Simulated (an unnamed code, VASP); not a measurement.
# MnF2: VASP beside the unnamed code

```
Mn F
1.0
     0.00000    2.61798    2.61798
     2.61798    0.00000    2.61798
     2.61798    2.61798    0.00000
Mn F
1 2
Cartesian
  0.0000 0.0000 0.0000
  1.3090 1.3090 1.3090
  3.9270 3.9270 3.9270
```

Change from the starting cell: relaxed end of: species swapped into the BaF2 type (Fm-3m, No. 225).

Alike in both runs: task relaxation of cell and atoms; functional PBE; k mesh 10 × 10 × 10; occupations gaussian, width 0.02 eV; collinear spin.

|  | VASP | unnamed code |
| --- | --- | --- |
| version | VASP 6.6.1 | unnamed code |
| potentials or method | VASP PAW PBE potentials, release 64 (Mn_pv, F) | scalar-relativistic, plane waves, PAW |
| plane-wave cutoff (eV) | 600 | 420 |
| valence electrons in the cell | 27 | 29 |

|  | VASP | unnamed code | unnamed code less VASP |
| --- | --- | --- | --- |
| gap on the k mesh at the Fermi level, each at its own relaxed structure (eV) | 1.95 | 1.92 | -0.028 |
| net moment per atom (μB) | 1.67 | 1.67 | 0.000 |
| size of the moment on the site where the two differ most (μB) | 4.61 | 4.35 | -0.257 |
| relaxed volume (Å³/atom) | 11.92 | 11.96 | +0.043 |
| relaxed length of the cell vector where the two differ most in proportion (Å) | 3.698 | 3.702 | +0.0044 |

Site moments also hang on the region over which each program counts them. VASP's potentials hold 27 valence electrons a cell and the unnamed code's 29, so a difference there can come from the potentials and not from the codes.

Time and hardware:

- unnamed code: 10 s of wall time on 1 thread of an Arm Neoverse V2, started by `dft run input.yaml --threads 1 --pin off --max-ram 3072MiB --backend cpu --events-out ev --progress --plain --runs-dir out`.

Each run was timed once on a shared host, so it is rough. The unnamed code's time covers its whole relaxation, of 2 steps. The unnamed code was a development build. These times show the scale of the cost.
